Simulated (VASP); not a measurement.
# Tc (Fm-3m) in VASP: single point with PBEsol

Aim: the single point of Tc with PBEsol.

Program: VASP 6.6.1. These are calculated values, not measurements. Logs are shortened: lines on timing, memory, paths and dates and some standing lists are left out, and cuts for length are marked.

### Step 1. The cell of the first run

It takes space group Fm-3m (No. 225, cubic). Conventional cell: a = 3.900 Å, b = 3.900 Å, c = 3.900 Å, α = 90.00°, β = 90.00°, γ = 90.00°. Within 3.6 Å of Tc (site symmetry m-3m) lie 12 Tc at 2.76 Å.

This isn't the form of Tc at room conditions, which is hcp.

### Step 2. Single point, PBEsol

Input file INCAR:

```
PREC = Accurate
ENCUT = 500
EDIFF = 1E-6
ISMEAR = -1
SIGMA = 0.05
LREAL = False
LASPH = True
NELM = 120
ALGO = Normal
ISIF = 2
LWAVE = False
LCHARG = True
GGA = PS
LELF = True
LVHAR = True
NBANDS = 12
GGA_COMPAT = False
```

Input file KPOINTS:

```
regular mesh
0
Gamma
  11 11 11
```

Input file POSCAR:

```
Tc
1.0
    2.7577160000      0.0000000000      0.0000000000
    1.3788580000      2.3882521124      0.0000000000
    1.3788580000      0.7960840375      2.2516656852
Tc
1
Direct
    0.0000000000      0.0000000000      0.0000000000
```

Potentials or basis: VASP PAW PBE potentials, release 64 (Tc_pv).

The run is started by

```
$ cat potpaw_PBE.64/Tc_pv/POTCAR > POTCAR
$ mpirun -np 1 vasp_std > vasp.out
```

OUTCAR:

```text
PREC = Accurate
   ENCUT = 500
   EDIFF = 1E-6
   ISMEAR = -1
   LREAL = False
   LASPH = True
   NELM = 120
   ISIF = 2
   GGA = PS

 ion  position               nearest neighbor table
   1  0.000  0.000  0.000-

  LATTYP: Found a face centered cubic cell.
 ALAT       =     3.8999993683

  Lattice vectors:

 A1 = (   2.7577160000,   0.0000000000,   0.0000000000)
 A2 = (   1.3788580000,   2.3882521124,   0.0000000000)
 A3 = (   1.3788580000,   0.7960840375,   2.2516656852)

Analysis of symmetry for initial positions (statically):
=====================================================================
 Subroutine PRICEL returns:
 Original cell was already a primitive cell.

 Routine SETGRP: Setting up the symmetry group for a
 face centered cubic supercell.

 Subroutine GETGRP returns: Found 48 space group operations
 (whereof 48 operations were pure point group operations)
 out of a pool of 48 trial point group operations.

The static configuration has the point symmetry O_h .

Analysis of symmetry for dynamics (positions and initial velocities):
=====================================================================
 Subroutine PRICEL returns:
 Original cell was already a primitive cell.

 Routine SETGRP: Setting up the symmetry group for a
 face centered cubic supercell.

 Subroutine GETGRP returns: Found 48 space group operations
 (whereof 48 operations were pure point group operations)
 out of a pool of 48 trial point group operations.

The dynamic configuration has the point symmetry O_h .

 Subroutine INISYM returns: Found 48 space group operations
 (whereof 48 operations are pure point group operations),
 and found     1 'primitive' translations

----------------------------------------------------------------------------------------

                                     Primitive cell

  volume of cell :      14.8297

  direct lattice vectors                    reciprocal lattice vectors
     2.757716000  0.000000000  0.000000000     0.362618921 -0.209358132 -0.148038555
     1.378858000  2.388252112  0.000000000     0.000000000  0.418716263 -0.148038555
     1.378858000  0.796084038  2.251665685     0.000000000  0.000000000  0.444115664

  length of vectors
     2.757716000  2.757716000  2.757716000     0.444115664  0.444115664  0.444115664

  position of ions in fractional coordinates (direct lattice)
     0.000000000  0.000000000  0.000000000

  ion indices of the primitive-cell ions
   primitive index   ion index
                 1           1

----------------------------------------------------------------------------------------

 KPOINTS: regular mesh

Automatic generation of k-mesh.
 Grid dimensions read from file:
 generate k-points for:   11   11   11

 Generating k-lattice:

  Cartesian coordinates                     Fractional coordinates (reciprocal lattice)
     0.032965356 -0.019032557 -0.013458050     0.090909091  0.000000000 -0.000000000
     0.000000000  0.038065115 -0.013458050     0.000000000  0.090909091  0.000000000
     0.000000000  0.000000000  0.040374151     0.000000000  0.000000000  0.090909091

  Length of vectors
     0.040374151  0.040374151  0.040374151

  Shift w.r.t. Gamma in fractional coordinates (k-lattice)
     0.000000000  0.000000000  0.000000000

 Subroutine IBZKPT returns following result:
 ===========================================

 Found     56 irreducible k-points:

 Following reciprocal coordinates:
            Coordinates               Weight
  0.000000  0.000000  0.000000      1.000000
  0.090909  0.000000  0.000000      8.000000
  0.181818 -0.000000  0.000000      8.000000
  0.272727 -0.000000 -0.000000      8.000000
  0.363636 -0.000000  0.000000      8.000000
  0.454545 -0.000000  0.000000      8.000000
[... 16 lines left out ...]
 -0.272727  0.181818  0.000000     24.000000
 -0.181818  0.181818  0.000000     12.000000
 [... further k-points ...]
   k-points           NKPTS =     56   k-points in BZ     NKDIM =     56   number of bands    NBANDS=     12
   number of dos      NEDOS =    301   number of ions     NIONS =      1
   total plane-waves  NPLWV =   8000
   dimension x,y,z NGX =    20 NGY =   20 NGZ =   20
   dimension x,y,z NGXF=    40 NGYF=   40 NGZF=   40
   ions per type =               1
   NGX,Y,Z   is equivalent  to a cutoff of  12.06, 12.06, 12.06 a.u.
   NGXF,Y,Z  is equivalent  to a cutoff of  24.11, 24.11, 24.11 a.u.
 SYSTEM =  unknown system
   PREC   = accura    normal or accurate (medium, high low for compatibility)
   ISTART =      0    job   : 0-new  1-cont  2-samecut
   ICHARG =      2    charge: 1-file 2-atom 10-const
   ISPIN  =      1    spin polarized calculation?
   LNONCOLLINEAR =      F non collinear calculations
   LSORBIT =      F    spin-orbit coupling
   LASPH  =      T    aspherical Exc in radial PAW
   ENCUT  =  500.0 eV  36.75 Ry    6.06 a.u.   5.03  5.03  5.03*2*pi/ulx,y,z
   NELM   =    120;   NELMIN=  2; NELMDL= -5     # of ELM steps
   EDIFF  = 0.1E-05   stopping-criterion for ELM
   LREAL  =      F    real-space projection
   EDIFFG = 0.1E-04   stopping-criterion for IOM
   NSW    =      0    number of steps for IOM
   IBRION =     -1    ionic relax: 0-MD 1-quasi-New 2-CG
   NFREE  =      0    steps in history (QN), initial steepest desc. (CG)
   ISIF   =      2    stress and relaxation
   ISYM   =      2    0-nonsym 1-usesym 2-fastsym
   POTIM  = 0.5000    time-step for ionic-motion
   TEBEG  =    0.0;   TEEND  =   0.0 temperature during run
   PSTRESS=    0.0 pullay stress
   NELECT =      13.0000    total number of electrons
   NUPDOWN=      -1.0000    fix difference up-down
   EMIN   =  10.00;   EMAX   =-10.00  energy-range for DOS
   EFERMI =   0.00;   METHOD = LEGACY
   ISMEAR =    -1;   SIGMA  =   0.05  broadening in eV -4-tet -1-fermi 0-gaus
   EFERMI_NEDOS =   21; number of points for ismear=-14 and -15
   IALGO  =     38    algorithm
   IMIX   =      4    mixing-type and parameters
     AMIX     =   0.40;   BMIX     =  1.00
     AMIX_MAG =   1.60;   BMIX_MAG =  1.00
  volume/ion in A,a.u.               =      14.83       100.08
  Fermi-wavevector in a.u.,A,eV,Ry     =   1.566792  2.960808 33.400097  2.454838
  Thomas-Fermi vector in A             =   2.669068
   LORBIT       =      0    0 simple, 1 ext, 2 COOP (PROOUT), +10 PAW based schemes
   GGA     = PS    functional components
   LHFCALC =     F    Hartree Fock is set to
   AEXX    =    0.0000 exact exchange contribution
   IVDW    =     0    specifies the selected vdW correction
   LEPSILON=     F    determine dielectric tensor
   LRPA    =     F    only Hartree local field effects (RPA)
 non-spin polarized calculation
  energy-cutoff  :      500.00
  volume of cell :       14.83
 maximum number of plane-waves:       385
   NGX =  9   NGY =  9   NGZ =  9

 number of electron      13.0000003 magnetization

 Free energy of the ion-electron system (eV)
  ---------------------------------------------------
  ext. energy  EPLUGINS =         0.00000000
  ---------------------------------------------------
  free energy    TOTEN  =       -11.16377480 eV

  energy without entropy =      -11.15505396  energy(sigma->0) =      -11.15941438

 E-fermi :  12.0732     XC(G=0): -13.7360

 val. band max:       12.0313851048   @ k =  -0.4545   0.2727   0.0909
 cond. band min:      12.0991055099   @ k =  -0.1818   0.2727   0.0909
 fundamental gap:      0.0677204051
 Fermi energy:        12.0732040263

 k-point     1 :       0.0000    0.0000    0.0000
  band No.  band energies     occupation
      1     -26.2406      2.00000
      2     -26.2406      2.00000
      3     -26.2406      2.00000
      4       4.6853      2.00000
      5      10.3796      2.00000
      6      10.3796      2.00000
      7      10.3796      2.00000
      8      12.8823      0.00000
      9      12.8823      0.00000
     10      26.1056      0.00000
     11      31.5121      0.00000
     12      31.5121      0.00000

 k-point     2 :       0.0909    0.0000    0.0000
  band No.  band energies     occupation
      1     -26.3368      2.00000
      2     -26.2530      2.00000
      3     -26.2530      2.00000
      4       5.0224      2.00000
      5      10.1887      2.00000
      6      10.5220      2.00000
      7      10.5220      2.00000
      8      12.7863      0.00000
      9      12.7863      0.00000
     10      26.7002      0.00000
     11      30.1507      0.00000
     12      32.0888      0.00000

 k-point     3 :       0.1818   -0.0000    0.0000
  band No.  band energies     occupation
      1     -26.5895      2.00000
      2     -26.2857      2.00000
      3     -26.2857      2.00000
      4       5.8884      2.00000
      5       9.8627      2.00000
      6      10.7735      2.00000
      7      10.7735      2.00000
      8      12.7309      0.00000
      9      12.7309      0.00000
     10      27.6694      0.00000
     11      28.4065      0.00000
     12      33.6923      0.00000

 k-point     4 :       0.2727   -0.0000   -0.0000
  band No.  band energies     occupation
      1     -26.9110      2.00000
      2     -26.3282      2.00000
      3     -26.3282      2.00000
      4       6.6961      2.00000
      5      10.1256      2.00000
      6      10.7196      2.00000
      7      10.7196      2.00000
      8      13.2076      0.00000
      9      13.2076      0.00000
     10      25.9471      0.00000
     11      28.7000      0.00000
     12      35.9033      0.00000

 k-point     5 :       0.3636   -0.0000    0.0000
  band No.  band energies     occupation
      1     -27.1975      2.00000
      2     -26.3669      2.00000
      3     -26.3669      2.00000
      4       6.8409      2.00000
      5      10.4427      2.00000
      6      10.4427      2.00000
      7      11.5031      1.99998
      8      14.0716      0.00000
      9      14.0716      0.00000
     10      24.2233      0.00000
     11      27.1254      0.00000
     12      33.8948      0.00000
[... 228 lines left out ...]
      1     -27.2735      2.00000
      2     -26.6210      2.00000
      3     -26.4592      2.00000
      4       7.5940      2.00000
      5       9.2490      2.00000
      6      11.0293      2.00000
      7      11.1742      2.00000
      8      14.7254      0.00000
      9      17.9218      0.00000
     10      21.9409      0.00000
     11      27.4461      0.00000
     12      30.6004      0.00000

 k-point    22 :      -0.3636    0.1818    0.0000
  band No.  band energies     occupation
      1     -27.2198      2.00000
      2     -26.6451      2.00000
      3     -26.4197      2.00000
      4       7.7846      2.00000
      5       9.4255      2.00000
      6      10.7550      2.00000
      7      11.1331      2.00000
      8      13.8557      0.00000
      9      17.4824      0.00000
     10      23.2324      0.00000
     11      27.5773      0.00000
     12      29.7271      0.00000

 k-point    23 :      -0.2727    0.1818    0.0000
  band No.  band energies     occupation
      1     -27.0680      2.00000
      2     -26.6099      2.00000
      3     -26.3667      2.00000
      4       7.9717      2.00000
      5       9.6419      2.00000
      6       9.9382      2.00000
      7      11.3118      2.00000
      8      12.7246      0.00000
      9      16.1808      0.00000
     10      25.5908      0.00000
     11      28.3924      0.00000
     12      30.1867      0.00000

 k-point    24 :      -0.1818    0.1818    0.0000
  band No.  band energies     occupation
      1     -26.8803      2.00000
      2     -26.5089      2.00000
      3     -26.3171      2.00000
      4       7.4689      2.00000
      5       9.2234      2.00000
      6      10.4551      2.00000
      7      11.6881      1.99910
      8      11.7143      1.99848
      9      14.7333      0.00000
     10      27.0645      0.00000
     11      29.5127      0.00000
     12      32.0723      0.00000

 [... further k-points ...]

------------------------ aborting loop because EDIFF is reached ----------------------------------------

  FORCE on cell =-STRESS in cart. coord.  units (eV):
  Direction    XX          YY          ZZ          XY          YZ          ZX
  --------------------------------------------------------------------------------------
  -------------------------------------------------------------------------------------
  Total       -1.4806680     -1.4806680     -1.4806680     -0.0000000     -0.0000000      0.0000000
  in kB     -159.9685650   -159.9685650   -159.9685650     -0.0000000     -0.0000000      0.0000000
  external PRESSURE =    -159.9685650 kB  Pullay stress =       0.0000000 kB

 VOLUME and BASIS-vectors are now :
 -----------------------------------------------------------------------------
  energy-cutoff  :      500.00
  volume of cell :       14.83
      direct lattice vectors                 reciprocal lattice vectors
     2.757716000  0.000000000  0.000000000     0.362618921 -0.209358132 -0.148038555
     1.378858000  2.388252112  0.000000000     0.000000000  0.418716263 -0.148038555
     1.378858000  0.796084038  2.251665685     0.000000000  0.000000000  0.444115664

 POSITION                                       TOTAL-FORCE (eV/Angst)
 -----------------------------------------------------------------------------------
      0.00000      0.00000      0.00000         0.000000     -0.000000      0.000000
 -----------------------------------------------------------------------------------
    total drift:                                0.000000     -0.000000     -0.000000

  FREE ENERGIE OF THE ION-ELECTRON SYSTEM (eV)
  ---------------------------------------------------
  free  energy   TOTEN  =       -11.1637748028 eV

  energy  without entropy=      -11.1550539623  energy(sigma->0) =      -11.15941438
```

It took 8 s on 1 thread of Intel Xeon 8481C, shared host; peak memory 0.13 GiB.

Results:

- Free energy: -11.1638 eV
- Pressure: -16.0 GPa
- Band gap on the k mesh: zero (an odd number of electrons rules out a gap without spin polarisation)

Levels at points of the mesh, in eV from the Fermi level:
| k point | band 5 | band 6 | band 7 | band 8 | band 9 | band 10 |
| --- | --- | --- | --- | --- | --- | --- |
| (0.00, 0.00, 0.00) | -1.69 | -1.69 | -1.69 | 0.81 | 0.81 | 14.03 |

Caveat: the cell stands under tension; the PAW data sets were made with another functional, which shifts forces and pressure a little.

The gap in the log of VASP goes by the Fermi energy; the results here count the filled bands.